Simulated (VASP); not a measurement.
A run of VASP 6.6.1 is set up as follows.

INCAR

```
PREC = Accurate
ENCUT = 520
EDIFF = 1E-6
ISMEAR = 0
SIGMA = 0.05
LREAL = False
LASPH = True
NELM = 120
ALGO = Normal
ISIF = 2
LWAVE = False
LCHARG = False
GGA = PE
NELECT = 74.0
NBANDS = 52
GGA_COMPAT = False
```

KPOINTS

```
regular mesh
0
Gamma
  2 2 2
```

POSCAR

```
CuSi16
1.0
    0.0000000000      5.4300000000      5.4300000000
    5.4300000000      0.0000000000      5.4300000000
    5.4300000000      5.4300000000      0.0000000000
Si Cu
16 1
Direct
    0.0060399632      0.0034985267     -0.0161000000
    0.1274160221      0.1275090239      0.1124250460
   -0.0120455801     -0.0134402394      0.4861290055
    0.0999112339      0.1163543278      0.6161047882
    0.0041932781      0.5001045120     -0.0003216390
    0.1353127072      0.6207788214      0.1204766114
    0.0060671271      0.4842174033      0.5031157459
    0.1273744936      0.6128024862      0.6271302947
    0.5016478821      0.0027589319     -0.0020935543
    0.6160848066      0.1339127993      0.1243476059
    0.4712918048      0.0085058011      0.5080588398
    0.6108216390      0.1258702578      0.6255028545
    0.5094278085      0.5051519337      0.0046744015
    0.6302082873      0.6302357274      0.1299132597
    0.5016039595      0.4983197974      0.5023999079
    0.6161320442      0.6247298343      0.6334979742
    0.8377240331      0.8493168508      0.3488774401
```

Potentials or basis: VASP PAW PBE potentials, release 64 (Si, Cu).

Run with:

```console
$ cat potpaw_PBE.64/Si/POTCAR potpaw_PBE.64/Cu/POTCAR > POTCAR
$ mpirun -np 1 vasp_std > vasp.out
```

Task: What does it give for the largest force?

Result: 0.018 eV/Å.

Forces in eV/Å, atoms in the order of the input:
```
Si  -0.002 -0.009 -0.002
Si  -0.002  0.000  0.001
Si   0.009  0.006  0.003
Si  -0.004  0.007  0.010
Si   0.003  0.002 -0.001
Si  -0.005  0.000  0.003
Si  -0.002 -0.001 -0.010
Si  -0.002  0.000  0.003
Si   0.005 -0.002 -0.004
Si  -0.004 -0.002  0.007
Si   0.009 -0.011 -0.012
Si  -0.004  0.002  0.005
Si   0.003 -0.005 -0.009
Si  -0.005  0.001  0.003
Si   0.004 -0.002 -0.004
Si  -0.005  0.004  0.000
Cu   0.002  0.012  0.009
```

Caveat: the k points lie up to 0.50 Å⁻¹ apart; the cell carries a net charge on a neutralising background, which shifts energy and pressure.

The PBE single point behind this (17 atoms in its input) needed 4.4 min of wall time on one MPI rank of Intel Xeon 8481C. The host was shared with other jobs.
